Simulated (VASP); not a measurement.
# HgTe (Imm2) in VASP: single point with PBE

Aim: the single point of HgTe with PBE.

Everything below comes from runs of VASP 6.6.1. Logs are shortened: lines on timing, memory, paths and dates and some standing lists are left out, and cuts for length are marked.

**1. The cell of the first run**

It takes space group Imm2 (No. 44, orthorhombic). The conventional cell has a = 4.352 Å, b = 6.154 Å, c = 4.352 Å, α = 90.00°, β = 90.00°, γ = 90.00°. Within 3.9 Å of Hg (site symmetry mm2) lie 6 Te at 2.93 to 3.23 Å. Within 3.9 Å of Te (site symmetry mm2) lie 6 Hg at 2.93 to 3.23 Å.

**2. Single point, PBE (atom 2 (Te) moved by (-0.150, -0.150) A along x and y)**

The input, INCAR:

```
ALGO = Normal ; EDIFF = 1E-6
ENCUT = 500 ; GGA = PE
GGA_COMPAT = False ; ISIF = 2
ISMEAR = 0 ; LASPH = True
LCHARG = False ; LREAL = False
LWAVE = False ; NBANDS = 16
NELM = 120 ; PREC = Accurate
SIGMA = 0.15
```

The input, KPOINTS:

```
k-points
0
Gamma
  8 8 8
```

The input, POSCAR:

```
HgTe
1.0
    0.0000000000      3.0771170000      3.0771170000
    3.0771170000      0.0000000000      3.0771170000
    3.0771170000      3.0771170000      0.0000000000
Hg Te
1 1
Direct
    0.0000000000      0.0000000000      0.0000000000
    0.5000000000      0.5000000000      0.4512530723
```

Potentials or basis: VASP PAW PBE potentials, release 64 (Hg, Te).

Run with:

```console
> cat potpaw_PBE.64/Hg/POTCAR potpaw_PBE.64/Te/POTCAR > POTCAR
> mpirun -np 1 vasp_std > vasp.out
```

OUTCAR:

```text
EDIFF = 1E-6
   ENCUT = 500
   GGA = PE
   ISIF = 2
   ISMEAR = 0
   LASPH = True
   LREAL = False
   NELM = 120
   PREC = Accurate

 ion  position               nearest neighbor table
   1  0.000  0.000  0.000-   2 2.93   2 2.93   2 3.08   2 3.08   2 3.23   2 3.23
   2  0.500  0.500  0.451-   1 2.93   1 2.93   1 3.08   1 3.08   1 3.23   1 3.23

  LATTYP: Found a face centered cubic cell.
 ALAT       =     6.1542340000

  Lattice vectors:

 A1 = (   0.0000000000,   3.0771170000,   3.0771170000)
 A2 = (   3.0771170000,   0.0000000000,   3.0771170000)
 A3 = (   3.0771170000,   3.0771170000,   0.0000000000)

Analysis of symmetry for initial positions (statically):
=====================================================================
 Subroutine PRICEL returns:
 Original cell was already a primitive cell.

 Routine SETGRP: Setting up the symmetry group for a
 face centered cubic supercell.

 Subroutine GETGRP returns: Found  4 space group operations
 (whereof  4 operations were pure point group operations)
 out of a pool of 48 trial point group operations.

The static configuration has the point symmetry C_2v.

Analysis of symmetry for dynamics (positions and initial velocities):
=====================================================================
 Subroutine PRICEL returns:
 Original cell was already a primitive cell.

 Routine SETGRP: Setting up the symmetry group for a
 face centered cubic supercell.

 Subroutine GETGRP returns: Found  4 space group operations
 (whereof  4 operations were pure point group operations)
 out of a pool of 48 trial point group operations.

The dynamic configuration has the point symmetry C_2v.

 Subroutine INISYM returns: Found  4 space group operations
 (whereof  4 operations are pure point group operations),
 and found     1 'primitive' translations

----------------------------------------------------------------------------------------

                                     Primitive cell

  volume of cell :      58.2723

  direct lattice vectors                    reciprocal lattice vectors
     0.000000000  3.077117000  3.077117000    -0.162489759  0.162489759  0.162489759
     3.077117000  0.000000000  3.077117000     0.162489759 -0.162489759  0.162489759
     3.077117000  3.077117000  0.000000000     0.162489759  0.162489759 -0.162489759

  length of vectors
     4.351700594  4.351700594  4.351700594     0.281440518  0.281440518  0.281440518

  position of ions in fractional coordinates (direct lattice)
     0.000000000  0.000000000  0.000000000
     0.500000000  0.500000000  0.451253072

  ion indices of the primitive-cell ions
   primitive index   ion index
                 1           1
                 2           2

----------------------------------------------------------------------------------------

 KPOINTS: k-points

Automatic generation of k-mesh.
 Grid dimensions read from file:
 generate k-points for:    8    8    8

 Generating k-lattice:

  Cartesian coordinates                     Fractional coordinates (reciprocal lattice)
    -0.020311220  0.020311220  0.020311220     0.125000000  0.000000000  0.000000000
     0.020311220 -0.020311220  0.020311220     0.000000000  0.125000000  0.000000000
     0.020311220  0.020311220 -0.020311220     0.000000000  0.000000000  0.125000000

  Length of vectors
     0.035180065  0.035180065  0.035180065

  Shift w.r.t. Gamma in fractional coordinates (k-lattice)
     0.000000000  0.000000000  0.000000000

 Subroutine IBZKPT returns following result:
 ===========================================

 Found     95 irreducible k-points:

 Following reciprocal coordinates:
            Coordinates               Weight
  0.000000  0.000000  0.000000      1.000000
  0.125000  0.000000  0.000000      4.000000
  0.000000  0.000000  0.125000      4.000000
  0.250000  0.000000  0.000000      4.000000
  0.000000  0.000000  0.250000      4.000000
  0.375000  0.000000  0.000000      4.000000
[... 16 lines left out ...]
  0.125000  0.125000 -0.375000      4.000000
 -0.375000  0.125000  0.000000      4.000000
 [... further k-points ...]
   k-points           NKPTS =     95   k-points in BZ     NKDIM =     95   number of bands    NBANDS=     16
   number of dos      NEDOS =    301   number of ions     NIONS =      2
   total plane-waves  NPLWV =  32768
   dimension x,y,z NGX =    32 NGY =   32 NGZ =   32
   dimension x,y,z NGXF=    64 NGYF=   64 NGZF=   64
   ions per type =               1   1
   NGX,Y,Z   is equivalent  to a cutoff of  12.22, 12.22, 12.22 a.u.
   NGXF,Y,Z  is equivalent  to a cutoff of  24.45, 24.45, 24.45 a.u.
 SYSTEM =  unknown system
   PREC   = accura    normal or accurate (medium, high low for compatibility)
   ISTART =      0    job   : 0-new  1-cont  2-samecut
   ICHARG =      2    charge: 1-file 2-atom 10-const
   ISPIN  =      1    spin polarized calculation?
   LNONCOLLINEAR =      F non collinear calculations
   LSORBIT =      F    spin-orbit coupling
   LASPH  =      T    aspherical Exc in radial PAW
   ENCUT  =  500.0 eV  36.75 Ry    6.06 a.u.   7.93  7.93  7.93*2*pi/ulx,y,z
   NELM   =    120;   NELMIN=  2; NELMDL= -5     # of ELM steps
   EDIFF  = 0.1E-05   stopping-criterion for ELM
   LREAL  =      F    real-space projection
   EDIFFG = 0.1E-04   stopping-criterion for IOM
   NSW    =      0    number of steps for IOM
   IBRION =     -1    ionic relax: 0-MD 1-quasi-New 2-CG
   NFREE  =      0    steps in history (QN), initial steepest desc. (CG)
   ISIF   =      2    stress and relaxation
   ISYM   =      2    0-nonsym 1-usesym 2-fastsym
   POTIM  = 0.5000    time-step for ionic-motion
   TEBEG  =    0.0;   TEEND  =   0.0 temperature during run
   PSTRESS=    0.0 pullay stress
   NELECT =      18.0000    total number of electrons
   NUPDOWN=      -1.0000    fix difference up-down
   EMIN   =  10.00;   EMAX   =-10.00  energy-range for DOS
   EFERMI =   0.00;   METHOD = LEGACY
   ISMEAR =     0;   SIGMA  =   0.15  broadening in eV -4-tet -1-fermi 0-gaus
   EFERMI_NEDOS =   21; number of points for ismear=-14 and -15
   IALGO  =     38    algorithm
   IMIX   =      4    mixing-type and parameters
     AMIX     =   0.40;   BMIX     =  1.00
     AMIX_MAG =   1.60;   BMIX_MAG =  1.00
  volume/ion in A,a.u.               =      29.14       196.62
  Fermi-wavevector in a.u.,A,eV,Ry     =   1.106653  2.091272 16.662809  1.224682
  Thomas-Fermi vector in A             =   2.243157
   LORBIT       =      0    0 simple, 1 ext, 2 COOP (PROOUT), +10 PAW based schemes
   GGA     = PE    functional components
   LHFCALC =     F    Hartree Fock is set to
   AEXX    =    0.0000 exact exchange contribution
   IVDW    =     0    specifies the selected vdW correction
   LEPSILON=     F    determine dielectric tensor
   LRPA    =     F    only Hartree local field effects (RPA)
 non-spin polarized calculation
 Gauss-broadening in eV      SIGMA  =   0.15
  energy-cutoff  :      500.00
  volume of cell :       58.27
 maximum number of plane-waves:      1494
   NGX = 15   NGY = 15   NGZ = 15

 number of electron      17.9999999 magnetization

 Free energy of the ion-electron system (eV)
  ---------------------------------------------------
  ext. energy  EPLUGINS =         0.00000000
  ---------------------------------------------------
  free energy    TOTEN  =        -3.31287605 eV

  energy without entropy =       -3.29500932  energy(sigma->0) =       -3.30394268

 E-fermi :   4.1575     XC(G=0):  -9.7381

 val. band max:        4.1456721229   @ k =  -0.3750   0.1250   0.0000
 cond. band min:       4.1586897565   @ k =   0.0000   0.0000   0.3750
 fundamental gap:      0.0130176336
 Fermi energy:         4.1575355280

 k-point     1 :       0.0000    0.0000    0.0000
  band No.  band energies     occupation
      1      -7.7669      2.00000
      2      -2.5867      2.00000
      3      -2.5466      2.00000
      4      -2.4959      2.00000
      5      -2.4866      2.00000
      6      -2.4793      2.00000
[... 8 lines left out ...]
     15      12.1854      0.00000
     16      12.3337      0.00000

 k-point     2 :       0.1250    0.0000    0.0000
  band No.  band energies     occupation
      1      -7.6400      2.00000
      2      -2.6371      2.00000
      3      -2.5840      2.00000
      4      -2.4962      2.00000
      5      -2.4752      2.00000
      6      -2.4622      2.00000
[... 8 lines left out ...]
     15      12.2458      0.00000
     16      12.3593      0.00000

 k-point     3 :       0.0000    0.0000    0.1250
  band No.  band energies     occupation
      1      -7.6409      2.00000
      2      -2.6297      2.00000
      3      -2.5982      2.00000
      4      -2.5033      2.00000
      5      -2.4663      2.00000
      6      -2.4613      2.00000
[... 8 lines left out ...]
     15      12.1635      0.00000
     16      12.3303      0.00000

 k-point     4 :       0.2500    0.0000    0.0000
  band No.  band energies     occupation
      1      -7.2935      2.00000
      2      -2.7499      2.00000
      3      -2.6918      2.00000
      4      -2.5417      2.00000
      5      -2.4204      2.00000
      6      -2.4072      2.00000
[... 8 lines left out ...]
     15      12.9114      0.00000
     16      12.9296      0.00000
[... 324 lines left out ...]
 k-point    22 :       0.1250    0.0000    0.5000
  band No.  band energies     occupation
      1      -6.6773      2.00000
      2      -2.8386      2.00000
      3      -2.8024      2.00000
      4      -2.7007      2.00000
      5      -2.3322      2.00000
      6      -2.3188      2.00000
[... 8 lines left out ...]
     15      15.1101      0.00000
     16      15.3435      0.00000

 k-point    23 :       0.1250    0.1250   -0.3750
  band No.  band energies     occupation
      1      -6.6780      2.00000
      2      -2.8335      2.00000
      3      -2.8025      2.00000
      4      -2.7140      2.00000
      5      -2.3241      2.00000
      6      -2.3198      2.00000
[... 8 lines left out ...]
     15      15.0825      0.00000
     16      15.4033      0.00000

 k-point    24 :      -0.3750    0.1250    0.0000
  band No.  band energies     occupation
      1      -6.7273      2.00000
      2      -2.8497      2.00000
      3      -2.8175      2.00000
      4      -2.6277      2.00000
      5      -2.3413      2.00000
      6      -2.3275      2.00000
[... 8 lines left out ...]
     15      13.8197      0.00000
     16      15.3599      0.00000

 [... further k-points ...]

------------------------ aborting loop because EDIFF is reached ----------------------------------------

  FORCE on cell =-STRESS in cart. coord.  units (eV):
  Direction    XX          YY          ZZ          XY          YZ          ZX
  --------------------------------------------------------------------------------------
  -------------------------------------------------------------------------------------
  Total        0.3747106      0.3747106     -0.0507273     -0.0687628      0.0000000      0.0000000
  in kB       10.3025449     10.3025449     -1.3947292     -1.8906117      0.0000000      0.0000000
  external PRESSURE =       6.4034535 kB  Pullay stress =       0.0000000 kB

 VOLUME and BASIS-vectors are now :
 -----------------------------------------------------------------------------
  energy-cutoff  :      500.00
  volume of cell :       58.27
      direct lattice vectors                 reciprocal lattice vectors
     0.000000000  3.077117000  3.077117000    -0.162489759  0.162489759  0.162489759
     3.077117000  0.000000000  3.077117000     0.162489759 -0.162489759  0.162489759
     3.077117000  3.077117000  0.000000000     0.162489759  0.162489759 -0.162489759

 POSITION                                       TOTAL-FORCE (eV/Angst)
 -----------------------------------------------------------------------------------
      0.00000      0.00000      0.00000        -0.224759     -0.224759     -0.000000
      2.92712      2.92712      3.07712         0.224759      0.224759      0.000000
 -----------------------------------------------------------------------------------
    total drift:                               -0.000087     -0.000087     -0.000000

  FREE ENERGIE OF THE ION-ELECTRON SYSTEM (eV)
  ---------------------------------------------------
  free  energy   TOTEN  =        -3.3128760457 eV

  energy  without entropy=       -3.2950093161  energy(sigma->0) =       -3.30394268
```

Wall time 26 s (1 thread of Intel Xeon 6975P-C (Granite Rapids), shared host); peak memory 0.23 GiB.

Results:

```yaml
Free_energy: -3.3129 eV
Pressure: 0.6 GPa
Largest_force: 0.318 eV/Å
Band_gap_on_the_k_mesh: zero (bands 9 and 10 overlap by 2.23 eV)
```

Forces on the atoms (eV/Å):
```
Hg  -0.225 -0.225  0.000
Te   0.225  0.225  0.000
```

Stress tensor (GPa, compression positive):
```
 1.03 -0.19  0.00
-0.19  1.03  0.00
 0.00  0.00 -0.14
```

Caveat: the cell differs from its parent crystal (atom 2 (Te) moved by (-0.150, -0.150) A along x and y); spin-orbit coupling is left out, which moves the levels of the heavy elements.
